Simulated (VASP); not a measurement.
Al2Ga:

```
Al Ga
1.0
     4.16791    0.00000    0.00000
    -2.08396    3.60952    0.00000
     0.00000    0.00000    2.93156
Al Ga
2 1
Direct
  0.33333 0.66667 0.50000
  0.66667 0.33333 0.50000
  0.00000 0.00000 0.00000
```

| Property | Result |
| --- | --- |
| Program | VASP 6.6.1 |
| Task | relaxation of cell and atoms |
| Functional | PBE |
| Potentials or basis | VASP PAW PBE potentials, release 64 (Al, Ga_d) |
| Cutoff | 500 eV |
| k mesh | 6 × 6 × 6 |
| Occupations | gaussian, width 0.1 eV |
| Spin | no spin polarisation |

At the start: pressure 24.4 GPa; volume 14.70 Å³/atom.

Q: Where does the relaxation end?

A: Over 8 steps the energy falls by 311.5 meV/atom and the volume is 18.10 Å³/atom (+23.2 %); space group P6/mmm (No. 191, to 0.1 Å) before and after.

The path:
```tsv
step	energy change (eV)	largest force (eV/Å)	pressure (GPa)	volume (Å³)
1	0.0000	0.0000	24.41	44.10
2	-0.8292	0.0000	-3.96	59.87
3	-0.8772	0.0000	-0.64	56.13
4	-0.8926	0.0000	-0.50	55.66
5	-0.9332	0.0000	0.45	54.17
6	-0.9284	0.0000	0.03	54.68
7	-0.9344	0.0000	0.26	54.35
8	-0.9345	0.0000	0.32	54.31
```

Final structure:
```
Al Ga
1.0
     4.68477    0.00000    0.00000
    -2.34238    4.05713    0.00000
     0.00000    0.00000    2.85766
Al Ga
2 1
Direct
  0.33333 0.66667 0.50000
  0.66667 0.33333 0.50000
  0.00000 0.00000 0.00000
```

Caveat: the volume moved by over 15 % at a fixed basis, so the end points are rough.

Cost: the PBE cell relaxation behind this (3 atoms in its input) took 2.5 min (wall time) on one MPI rank of Intel Xeon 8481C. Command: `mpirun -np 1 vasp_std > vasp.out`. The host was shared with other jobs, which can slow a run.
